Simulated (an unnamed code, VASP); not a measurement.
## Two plane-wave programs on BP

Contents of POSCAR:

```
BP
1.0
    0.0000000000      2.1980687301      2.1980687301
    2.1980687301      0.0000000000      2.1980687301
    2.1980687301      2.1980687301      0.0000000000
B P
1 1
Direct
    0.0000000000      0.0000000000      0.0000000000
    0.2500000000      0.2500000000      0.2500000000
```

The input INCAR.step1:

```
SYSTEM = BP
PREC     = Accurate       ! precision mode
ENCUT    = 550            ! plane-wave cutoff, eV
ISMEAR   = 0              ! smearing method
SIGMA    = 0.02           ! smearing width, eV
LREAL    = .FALSE.        ! projectors in reciprocal space
LASPH    = .TRUE.         ! aspherical terms in the spheres
NELM     = 120            ! most SCF steps
NBANDS   = 11             ! bands
GGA      = PE             ! functional
ALGO     = Normal         ! electronic algorithm
EDIFF    = 1E-5           ! SCF threshold, eV
LWAVE    = .TRUE.         ! write WAVECAR
LCHARG   = .FALSE.        ! write CHGCAR
GGA_COMPAT= .FALSE.
```

File INCAR.step2:

```
SYSTEM = BP
PREC     = Accurate       ! precision mode
ENCUT    = 550            ! plane-wave cutoff, eV
EDIFF    = 1E-6           ! SCF threshold, eV
ISMEAR   = 0              ! smearing method
SIGMA    = 0.02           ! smearing width, eV
LREAL    = .FALSE.        ! projectors in reciprocal space
LASPH    = .TRUE.         ! aspherical terms in the spheres
NELM     = 120            ! most SCF steps
ALGO     = Normal         ! electronic algorithm
ISIF     = 2              ! what is computed and relaxed
LWAVE    = .FALSE.        ! write WAVECAR
LCHARG   = .FALSE.        ! write CHGCAR
METAGGA  = R2SCAN         ! meta-GGA
LMIXTAU  = .TRUE.       
NBANDS   = 11             ! bands
ISTART   = 1            
GGA_COMPAT= .FALSE.
```

File KPOINTS:

```
regular mesh
0
G
  10 10 10
  0 0 0
```

Input for the unnamed code:

```yaml
crystal:
  lattice:
    - [0.0, 2.1980687301, 2.1980687301]
    - [2.1980687301, 0.0, 2.1980687301]
    - [2.1980687301, 2.1980687301, 0.0]
  atoms:
    - { symbol: B, position: [0.0, 0.0, 0.0] }
    - { symbol: P, position: [0.25, 0.25, 0.25] }
basis:
  ecutwfc: 500
kpoints:
  mp_grid: { grid: [10, 10, 10] }
hamiltonian:
  xc: r2scan
scf:
  occupations: { method: gaussian, width: 0.02 }
output:
  forces: true
  stress: true
  eigenvalues: true
```

Alike in both runs: task single point; functional r2SCAN; k mesh 10 × 10 × 10; occupations gaussian, width 0.02 eV; no spin polarisation.

|  | VASP | unnamed code |
| --- | --- | --- |
| version | VASP 6.6.1 | unnamed code |
| potentials or method | VASP PAW PBE potentials, release 64 (B, P) | scalar-relativistic, plane waves, PAW |
| plane-wave cutoff (eV) | 550 | 500 |
| valence electrons in the cell | 8 | 8 |

```tsv
	VASP	unnamed code	unnamed code less VASP
gap on the k mesh at the Fermi level (eV)	1.32	1.29	-0.030
least direct gap on the mesh (eV)	3.81	3.77	-0.041
pressure (GPa)	18.4	19.1	+0.63
```

VASP's potentials were made for PBE, not for r2SCAN. The functional is the same, so the differences come from potentials, cutoffs and numerics.

Cost of the runs:

|  | unnamed code | VASP |
| --- | --- | --- |
| wall time | 1.5 s | not given |
| run on | 1 thread | 1 core |
| processor | Intel Xeon at 2.3 GHz | Intel Xeon 8259CL |
| launch command | `dft run input.yaml --threads 1 --pin off --max-ram 3072MiB --backend cpu --events-out ev --progress --plain --runs-dir out` | `mpirun -np 1 vasp_std > vasp.out` |

Each time is that of a single run on a host shared with other jobs, which can slow it. A run may also have computed things that aren't shown. The unnamed code was a development build.
